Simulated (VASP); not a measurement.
Runs of VASP 6.6.1 on Pd. The structure is that of space group Fm-3m (No. 225), or close to it. The cells are those of the table. 

```tsv
task	cell	cutoff (eV)	gap on the mesh (eV)	pressure (GPa)
single point	a = 2.764, b = 2.764, c = 2.751 Å, angles 60.2, 60.2, 59.7°, 1 atom	500	none	(a)
electric field gradients	a = 2.764, b = 2.764, c = 2.751 Å, angles 60.2, 60.2, 59.7°, 1 atom	400	none	-4.8
single point	a = 2.723, b = 2.723, c = 2.751 Å, angles 59.7, 59.7, 60.7°, 1 atom	500	none	1.6
single point	a = 2.778, b = 2.778, c = 2.751 Å, angles 60.3, 60.3, 59.3°, 1 atom	500	none	-6.0
```

Alike in all rows: level PBEsol; potentials or basis VASP PAW PBE potentials, release 64 (Pd); no spin polarisation; k mesh 18 × 18 × 18; smearing fermi-dirac 0.05 eV.

Task: Fill in the values left out.

Result: (a) -4.3.

Caveats: the PAW data sets were made with another functional, which shifts forces and pressure a little; the cell stands under tension (at least some runs).

A k mesh can miss the band edges, and the runs leave out spin-orbit coupling on Pd.

A gap of «none» marks levels without a gap at the run's occupations.

Run times: 4 timed runs behind this needed 44 s to 1.8 min of wall time each, on one MPI rank of Intel Xeon (Emerald Rapids) or Intel Xeon 8481C. Launch command: `mpirun -np 1 vasp_std > vasp.out`. The hosts were shared with other jobs, which can slow a run.
